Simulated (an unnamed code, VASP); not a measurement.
KNa in VASP and in the unnamed code

```
K Na
1.0
     0.00000    3.07671    3.07671
     3.07671    0.00000    3.07671
     3.07671    3.07671    0.00000
K Na
1 1
Direct
  0.00000 0.00000 0.00000
  0.50000 0.50000 0.50000
```

Alike in both runs: task relaxation of cell and atoms; functional PBE; k mesh 6 × 6 × 6; occupations gaussian, width 0.1 eV; no spin polarisation.

|  | VASP | unnamed code |
| --- | --- | --- |
| version | VASP 6.6.1 | unnamed code |
| potentials or method | VASP PAW PBE potentials, release 64 (K_sv, Na_pv), cutoff 600 eV | scalar-relativistic, plane waves, PAW |
| valence electrons in the cell | 16 | 18 |

The unnamed code gave:

| Item | Value |
| --- | --- |
| gap on the k mesh at the Fermi level, each at its own relaxed structure (eV) | none |
| relaxed volume (Å³/atom) | 59.13 |
| relaxed cell length with the largest relative difference (Å) | 5.509 |

Task: Estimate VASP's values.

Result: gap on the k mesh at the Fermi level, each at its own relaxed structure (eV): none; relaxed volume (Å³/atom): 59.59; relaxed cell length with the largest relative difference (Å): 5.524.

A gap of «none» marks a metal or a gap that the smearing closes. VASP's potentials hold 16 valence electrons a cell and the unnamed code's 18, so a difference there can come from the potentials and not from the codes.

Noted on VASP's run: the volume moved by over 15 %.

Cost of the runs:

- unnamed code: 11 s of wall time on 1 thread of an Arm Neoverse V1, started by `dft run input.yaml --threads 1 --pin off --max-ram 2560MiB --backend cpu --events-out ev --progress --plain --runs-dir out`.

Each run was timed once on a shared host, so it is rough. The unnamed code's time covers its whole relaxation, of 9 steps. The unnamed code was a development build.
